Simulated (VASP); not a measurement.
Set up this calculation in VASP 6.6.1, as the native input.

```yaml
Task: single point
Functional: PBE
Potentials_or_basis: VASP PAW PBE potentials, release 64 (Mg, C)
Cutoff: 600 eV
k_mesh: 6 × 6 × 6
Occupations: methfessel-paxton, width 0.02 eV
Spin: no spin polarisation
Dipole_correction: no
Further_INCAR_settings: ALGO = Normal; EDIFF = 1e-06; NBANDS = 12
```

The structure of MgC2 lies in POSCAR:

```
MgC2
1.0
    0.0000000000      2.5716096697      2.5716096697
    2.5716096697      0.0000000000      2.5716096697
    2.5716096697      2.5716096697      0.0000000000
Mg C
1 2
Direct
    0.0000000000      0.0000000000      0.0000000000
    0.2500000000      0.2500000000      0.2500000000
    0.7500000000      0.7500000000      0.7500000000
```

One way to write it, as run:

INCAR

```
ALGO = Normal
EDIFF = 1E-6
ENCUT = 600
GGA = PE
GGA_COMPAT = False
ISIF = 2
ISMEAR = 1
LASPH = True
LCHARG = False
LREAL = False
LWAVE = False
NBANDS = 12
NELM = 120
PREC = Accurate
SIGMA = 0.02
```

KPOINTS

```
k-points
0
Gamma
  6 6 6
```

Potentials or basis: VASP PAW PBE potentials, release 64 (Mg, C).

Run with:

```console
$ cat potpaw_PBE.64/Mg/POTCAR potpaw_PBE.64/C/POTCAR > POTCAR
$ mpirun -np 1 vasp_std > vasp.out
```

It gave:

The pressure is -1.8 GPa and the band gap on the k mesh is zero (bands 5 and 6 overlap by 0.46 eV).

Run time: 7.5 s on 1 thread of Intel(R) Xeon(R) Processor (Emerald Rapids), on a shared host, peak memory 0.16 GiB.
